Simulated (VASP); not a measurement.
# NiO (P4/mmm) in VASP: notebook, part 2 of 2

VASP 6.6.1. Earlier steps stand in the parts before.

## 4. Relaxation of cell and atoms, PBE, collinear spin, ferromagnetic start

INCAR reads:

```
ALGO     = Normal         # electronic algorithm
EDIFF    = 1E-6           # SCF threshold, eV
EDIFFG   = -0.04          # ionic threshold
ENCUT    = 600            # plane-wave cutoff, eV
GGA      = PE             # functional
IBRION   = 2              # ionic algorithm
ISIF     = 3              # what is computed and relaxed
ISMEAR   = 0              # smearing method
ISPIN    = 2              # spin polarisation
LASPH    = True           # aspherical terms in the spheres
LCHARG   = False          # write CHGCAR
LMAXMIX  = 4              # l up to which the mixer works
LORBIT   = 11             # projections on sites
LREAL    = False          # projectors in reciprocal space
LWAVE    = False          # write WAVECAR
MAGMOM   = 2 0            # initial moments
NELM     = 150            # most SCF steps
NSW      = 90             # ionic steps
PREC     = Accurate       # precision mode
SIGMA    = 0.1            # smearing width, eV
```

KPOINTS reads:

```
k-points
0
Gamma
  6 6 6
```

POSCAR reads:

```
NiO
1.0
    2.5903546300      0.0000000000      0.0000000000
    0.0000000000      2.5903546300      0.0000000000
    0.0000000000      0.0000000000      2.9860654600
Ni O
1 1
Direct
    0.0000000000      0.0000000000      0.5000000000
    0.0000000000      0.0000000000      0.0000000000
```

Potentials or basis: VASP PAW PBE potentials, release 64 (Ni, O).

The run is started by

```sh
$ cat potpaw_PBE.64/Ni/POTCAR potpaw_PBE.64/O/POTCAR > POTCAR
$ mpirun -np 1 vasp_std > vasp.out
```

OUTCAR:

```text
EDIFF = 1E-6
   EDIFFG = -0.04
   ENCUT = 600
   GGA = PE
   IBRION = 2
   ISIF = 3
   ISMEAR = 0
   ISPIN = 2
   LASPH = True
   LORBIT = 11
   LREAL = False
   NELM = 150
   NSW = 90
   PREC = Accurate

 ion  position               nearest neighbor table
   1  0.000  0.000  0.500-   2 1.49   2 1.49
   2  0.000  0.000  0.000-   1 1.49   1 1.49

  LATTYP: Found a simple tetragonal cell.
 ALAT       =     2.5903546300
 C/A-ratio  =     1.1527631875

  Lattice vectors:

 A1 = (   2.5903546300,   0.0000000000,   0.0000000000)
 A2 = (   0.0000000000,   2.5903546300,   0.0000000000)
 A3 = (   0.0000000000,   0.0000000000,   2.9860654600)

Analysis of symmetry for initial positions (statically):
=====================================================================
 Subroutine PRICEL returns:
 Original cell was already a primitive cell.

 Routine SETGRP: Setting up the symmetry group for a
 simple tetragonal supercell.

 Subroutine GETGRP returns: Found 16 space group operations
 (whereof 16 operations were pure point group operations)
 out of a pool of 16 trial point group operations.

The static configuration has the point symmetry D_4h.

Analysis of symmetry for dynamics (positions and initial velocities):
[... 185 lines left out ...]
  Total        1.9066790      1.9066790     29.8314434      0.0000000      0.0000000     -0.0000000
  in kB      152.4650792    152.4650792   2385.4321957      0.0000000      0.0000000     -0.0000000
  external PRESSURE =     896.7874514 kB  Pullay stress =       0.0000000 kB
[... 1650 lines left out ...]
      2      -3.1963      1.00000
      3      -2.0469      1.00000
      4       0.6031      1.00000
      5       1.5887      1.00000
      6       2.8075      1.00000
      7       3.2551      1.00000
      8       4.5990      0.00000
      9       4.6272      0.00000
     10       7.3513      0.00000
     11      13.8674      0.00000
     12      17.7026      0.00000
     13      19.2768      0.00000

 [... further k-points ...]

[... ionic steps 4 to 12 ...]

--------------------------------------- Ionic step       13  -------------------------------------------

 number of electron      15.9999997 magnetization      -0.0000043

------------------------ aborting loop because EDIFF is reached ----------------------------------------
[... 67 lines left out ...]
--------------------------------------- Ionic step       15  -------------------------------------------

 number of electron      15.9999997 magnetization      -0.0000171

 Free energy of the ion-electron system (eV)
  ---------------------------------------------------
  ext. energy  EPLUGINS =         0.00000000
  ---------------------------------------------------
  free energy    TOTEN  =       -11.02071954 eV

  energy without entropy =      -11.00870014  energy(sigma->0) =      -11.01470984

 E-fermi :   3.0505     XC(G=0): -10.2825

 val. band max:        3.0198108197   @ k =   0.3333   0.3333   0.3333
 cond. band min:       3.0688002153   @ k =   0.5000   0.3333   0.1667
 fundamental gap:      0.0489893955
 Fermi energy:         3.0505193019
[... 803 lines left out ...]
  FREE ENERGIE OF THE ION-ELECTRON SYSTEM (eV)
  ---------------------------------------------------
  free  energy   TOTEN  =       -11.0207195358 eV

  energy  without entropy=      -11.0087001438  energy(sigma->0) =      -11.01470984

 reached required accuracy - stopping structural energy minimisation

 total charge

# of ion       s       p       d       tot
------------------------------------------
    1        0.510   0.603   8.327   9.441
    2        1.582   3.388   0.000   4.970
--------------------------------------------------
tot          2.093   3.991   8.327  14.411

 magnetization (x)

# of ion       s       p       d       tot
------------------------------------------
    1       -0.000  -0.000  -0.000  -0.000
    2        0.000  -0.000   0.000  -0.000
--------------------------------------------------
tot         -0.000  -0.000  -0.000  -0.000
```

It took 2.4 min on 1 thread of AMD EPYC 9R45 (Zen 5), shared host; peak memory 0.14 GiB.

Results:

```yaml
Free_energy: -11.0207 eV
Relaxed_volume: 13.32 Å³/atom
Relaxed_cell: a = 2.816 Å, b = 2.816 Å, c = 3.359 Å, α = 90.00°, β = 90.00°, γ = 90.00°
Space_group_after_relaxing_to_0.1_Å: P4/mmm (No. 123)
Pressure_after_relaxing: 0.0 GPa
Band_gap_on_the_k_mesh: zero (filled and empty bands overlap)
Net_moment: 0.00 μB per cell
Valence_electrons_inside_the_program's_atomic_spheres: Ni 9.44; O 4.97
```

Final structure:
```
CELL_PARAMETERS angstrom
2.81568 0.00000 0.00000
0.00000 2.81568 0.00000
0.00000 0.00000 3.35923
ATOMIC_POSITIONS crystal
Ni 0.00000 0.00000 0.50000
O 0.00000 0.00000 0.00000
```

Caveat: the k points lie up to 0.37 Å⁻¹ apart in the final cell, too coarse for converged energies and pressures of a metal; the volume moved by over 15 % at a fixed basis, so the end points are rough; semilocal functionals often make such compounds metallic where correlation or magnetic order opens a gap, which also shifts bond lengths. With open d or f shells a metallic result of PBE can be an artefact of self-interaction; +U or a hybrid may open a gap.

## 5. Single point, PBE

This run uses another cell than the first one, of 13.46 Å³/atom.

INCAR reads:

```
SYSTEM = NiO
PREC = Accurate
ENCUT = 520
EDIFF = 1E-7
ISMEAR = 0
SIGMA = 0.1
LREAL = .FALSE.
LASPH = .TRUE.
NELM = 80
ALGO = Normal
ISIF = 2
LWAVE = .FALSE.
LCHARG = .FALSE.
GGA = PE
NBANDS = 15
```

KPOINTS reads:

```
Automatic mesh
0
G
  20 20 16
  0 0 0
```

POSCAR reads:

```
NiO
1.0
    2.8315060721      0.0000000000      0.0000000000
    0.0000000000      2.8315060721      0.0000000000
    0.0000000000      0.0000000000      3.3569798569
Ni O
1 1
Direct
    0.0000000000      0.0000000000      0.5000000000
    0.0000000000      0.0000000000      0.0000000000
```

Potentials or basis: VASP PAW PBE potentials, release 64 (Ni, O).

The run is started by

```sh
$ cat potpaw_PBE.64/Ni/POTCAR potpaw_PBE.64/O/POTCAR > POTCAR
$ mpirun -np 1 vasp_std > vasp.out
```

OUTCAR:

```text
SYSTEM = NiO
   PREC = Accurate
   ENCUT = 520
   EDIFF = 1E-7
   ISMEAR = 0
   LREAL = .FALSE.
   LASPH = .TRUE.
   NELM = 80
   ISIF = 2
   GGA = PE

 ion  position               nearest neighbor table
   1  0.000  0.000  0.500-   2 1.68   2 1.68
   2  0.000  0.000  0.000-   1 1.68   1 1.68

  LATTYP: Found a simple tetragonal cell.
 ALAT       =     2.8315060721
 C/A-ratio  =     1.1855810199

  Lattice vectors:

 A1 = (   2.8315060721,   0.0000000000,   0.0000000000)
 A2 = (   0.0000000000,   2.8315060721,   0.0000000000)
 A3 = (   0.0000000000,   0.0000000000,   3.3569798569)

Analysis of symmetry for initial positions (statically):
=====================================================================
 Subroutine PRICEL returns:
 Original cell was already a primitive cell.

 Routine SETGRP: Setting up the symmetry group for a
 simple tetragonal supercell.

 Subroutine GETGRP returns: Found 16 space group operations
 (whereof 16 operations were pure point group operations)
 out of a pool of 16 trial point group operations.

The static configuration has the point symmetry D_4h.

Analysis of symmetry for dynamics (positions and initial velocities):
[... 176 lines left out ...]
      8       1.0937      2.00000
      9       2.1848      2.00000
     10       5.6043      0.00000
     11      16.4067      0.00000
     12      16.8204      0.00000
     13      18.4942      0.00000
     14      19.9486      0.00000
[... 401 lines left out ...]
      2      -1.5313      2.00000
      3      -0.9385      2.00000
      4       0.2787      2.00000
      5       0.9393      2.00000
      6       1.0341      2.00000
      7       1.0670      2.00000
      8       1.4622      2.00000
      9       2.0102      2.00000
     10       6.0815      0.00000
     11      14.8218      0.00000
     12      17.0450      0.00000
     13      17.3498      0.00000
     14      19.6545      0.00000
     15      23.4170      0.00000

 [... further k-points ...]

------------------------ aborting loop because EDIFF is reached ----------------------------------------

  FORCE on cell =-STRESS in cart. coord.  units (eV):
  Direction    XX          YY          ZZ          XY          YZ          ZX
  --------------------------------------------------------------------------------------
  -------------------------------------------------------------------------------------
  Total       -0.0005033     -0.0005033      0.0589318      0.0000000      0.0000000      0.0000000
  in kB       -0.0299614     -0.0299614      3.5081367      0.0000000      0.0000000      0.0000000
  external PRESSURE =       1.1494047 kB  Pullay stress =       0.0000000 kB

 VOLUME and BASIS-vectors are now :
 -----------------------------------------------------------------------------
  energy-cutoff  :      520.00
  volume of cell :       26.91
      direct lattice vectors                 reciprocal lattice vectors
     2.831506072  0.000000000  0.000000000     0.353168941  0.000000000  0.000000000
     0.000000000  2.831506072  0.000000000     0.000000000  0.353168941  0.000000000
     0.000000000  0.000000000  3.356979857     0.000000000  0.000000000  0.297886804

 POSITION                                       TOTAL-FORCE (eV/Angst)
 -----------------------------------------------------------------------------------
      0.00000      0.00000      1.67849         0.000000      0.000000      0.000000
      0.00000      0.00000      0.00000         0.000000      0.000000      0.000000
 -----------------------------------------------------------------------------------
    total drift:                                0.000000      0.000000      0.000000

  FREE ENERGIE OF THE ION-ELECTRON SYSTEM (eV)
  ---------------------------------------------------
  free  energy   TOTEN  =       -11.0138853600 eV

  energy  without entropy=      -11.0035424900  energy(sigma->0) =      -11.00871392
```

OSZICAR:

```text
N       E                     dE             d eps       ncg     rms          rms(c)
DAV:   1     0.761485937274E+02    0.76149E+02   -0.74584E+03 17868   0.125E+03
DAV:   2    -0.990247207114E+01   -0.86051E+02   -0.72519E+02 19416   0.234E+02
DAV:   3    -0.150203991917E+02   -0.51179E+01   -0.49933E+01 21271   0.618E+01
DAV:   4    -0.150628356462E+02   -0.42436E-01   -0.42420E-01 21418   0.584E+00
DAV:   5    -0.150635992176E+02   -0.76357E-03   -0.76356E-03 21761   0.812E-01    0.209E+01
DAV:   6    -0.172960527168E+02   -0.22325E+01   -0.47946E+01 21908   0.118E+02    0.293E+01
DAV:   7    -0.111061840719E+02    0.61899E+01   -0.17030E+01 22038   0.860E+01    0.551E+00
DAV:   8    -0.110184744069E+02    0.87710E-01   -0.91896E-01 22937   0.120E+01    0.171E+00
DAV:   9    -0.110141310338E+02    0.43434E-02   -0.42786E-02 19416   0.246E+00    0.794E-01
DAV:  10    -0.110140979022E+02    0.33132E-04   -0.49917E-03 19911   0.875E-01    0.185E-01
DAV:  11    -0.110138613818E+02    0.23652E-03   -0.50979E-04 21807   0.383E-01    0.115E-01
DAV:  12    -0.110138827908E+02   -0.21409E-04   -0.85655E-05 19279   0.161E-01    0.302E-02
DAV:  13    -0.110138860398E+02   -0.32491E-05   -0.11363E-05 23427   0.461E-02    0.962E-03
DAV:  14    -0.110138853374E+02    0.70239E-06   -0.53987E-06 21852   0.300E-02    0.407E-03
DAV:  15    -0.110138853600E+02   -0.22590E-07   -0.58994E-07 22286   0.873E-03
   1 F= -.11013885E+02 E0= -.11008714E+02  d E =-.103429E-01
```

Run time: 2 min. Hardware: 1 thread of AMD EPYC 9R45 (Zen 5), shared host; peak memory 0.31 GiB.

Results:

```
Free energy            : -11.0139 eV
Pressure               : 0.1 GPa
Band gap on the k mesh : zero (bands 8 and 9 overlap by 2.06 eV)
```

Stress tensor (GPa, compression positive):
```
0.00 0.00 0.00
0.00 0.00 0.00
0.00 0.00 0.35
```

Caveat: the run has no spin polarisation; semilocal functionals often make such compounds metallic where correlation or magnetic order opens a gap, which also shifts bond lengths. With open d or f shells a metallic result of PBE can be an artefact of self-interaction; +U or a hybrid may open a gap.

## 6. Relaxation of cell and atoms, PBE

This run uses another cell than the first one, of 13.18 Å³/atom.

INCAR reads:

```
PREC = Accurate
ENCUT = 600
EDIFF = 1E-6
ISMEAR = 0
SIGMA = 0.1
LREAL = F
LASPH = T
NELM = 100
ALGO = Normal
ISIF = 3
LWAVE = F
LCHARG = F
GGA = PE
IBRION = 2
NSW = 100
EDIFFG = -0.01
```

KPOINTS reads:

```
regular mesh
0
Gamma
  20 20 16
```

POSCAR reads:

```
NiO
1.0
    2.8002854162      0.0000000000      0.0000000000
    0.0000000000      2.8002854162      0.0000000000
    0.0000000000      0.0000000000      3.3604621385
Ni O
1 1
Direct
    0.0000000000      0.0000000000      0.5000000000
    0.0000000000      0.0000000000      0.0000000000
```

Potentials or basis: VASP PAW PBE potentials, release 64 (Ni, O).

The run is started by

```sh
$ cat potpaw_PBE.64/Ni/POTCAR potpaw_PBE.64/O/POTCAR > POTCAR
$ mpirun -np 1 vasp_std > vasp.out
```

It took 5.2 min on 1 thread of AMD EPYC 9R45 (Zen 5), shared host; peak memory 0.34 GiB.

The run converged. Its results:

```yaml
Free_energy: -11.0148 eV
Relaxed_volume: 13.46 Å³/atom
Relaxed_cell: a = 2.831 Å, b = 2.831 Å, c = 3.358 Å, α = 90.00°, β = 90.00°, γ = 90.00°
Space_group_after_relaxing_to_0.1_Å: P4/mmm (No. 123)
Energy_gained_by_relaxing: 0.4 meV/atom
Ionic_steps: 6
Pressure_after_relaxing: -0.1 GPa
Band_gap_on_the_k_mesh: zero (bands 8 and 9 overlap by 2.06 eV)
```

Step by step:
```
step  energy change (eV)  largest force (eV/Å)  pressure (GPa)  volume (Å³)
   1              0.0000                0.0000            0.29        26.35
   2             -0.0003                0.0000            0.48        26.44
   3             -0.0004                0.0000            0.79        26.51
   4             -0.0005                0.0000            0.65        26.55
   5             -0.0007                0.0000            0.32        26.67
   6             -0.0007                0.0000           -0.10        26.92
```

Final structure:
```cif
data_structure
_symmetry_space_group_name_H-M 'P 1'
_symmetry_Int_Tables_number 1
_cell_length_a 2.8313
_cell_length_b 2.8313
_cell_length_c 3.3578
_cell_angle_alpha 90.000
_cell_angle_beta 90.000
_cell_angle_gamma 90.000
_cell_volume 26.92
loop_
_atom_site_label
_atom_site_type_symbol
_atom_site_fract_x
_atom_site_fract_y
_atom_site_fract_z
_atom_site_occupancy
Ni1 Ni 0.00000 0.00000 0.50000 1
O1 O 0.00000 0.00000 0.00000 1
```

Levels at points of the mesh, in eV from the Fermi level:
```
           k point  band 4  band 5  band 6  band 7  band 8  band 9  band 10  band 11  band 12
(0.00, 0.00, 0.00)   -2.09   -2.09   -2.01   -1.84   -1.84   -0.75     2.66    13.47    13.88
(0.50, 0.00, 0.00)   -2.36   -2.35   -1.85   -1.80   -1.13   -0.67     4.89     6.66    15.57
(0.50, 0.50, 0.00)   -3.94   -2.24   -2.24   -2.04   -0.80   -0.46     8.39     8.39     8.59
(0.00, 0.00, 0.50)   -4.07   -3.19   -1.95   -0.74    0.89    0.89     7.45     7.57    15.51
(0.50, 0.00, 0.50)   -3.92   -2.02   -1.10    0.31    0.52    0.95     2.88    10.54    12.52
(0.50, 0.50, 0.50)   -5.40   -1.91   -0.46    0.43    0.43    1.65     6.33     6.33    10.94
```

Caveat: the run has no spin polarisation; semilocal functionals often make such compounds metallic where correlation or magnetic order opens a gap, which also shifts bond lengths. Spin polarisation is off, so any magnetic state and its effect on volume and gap are missing.
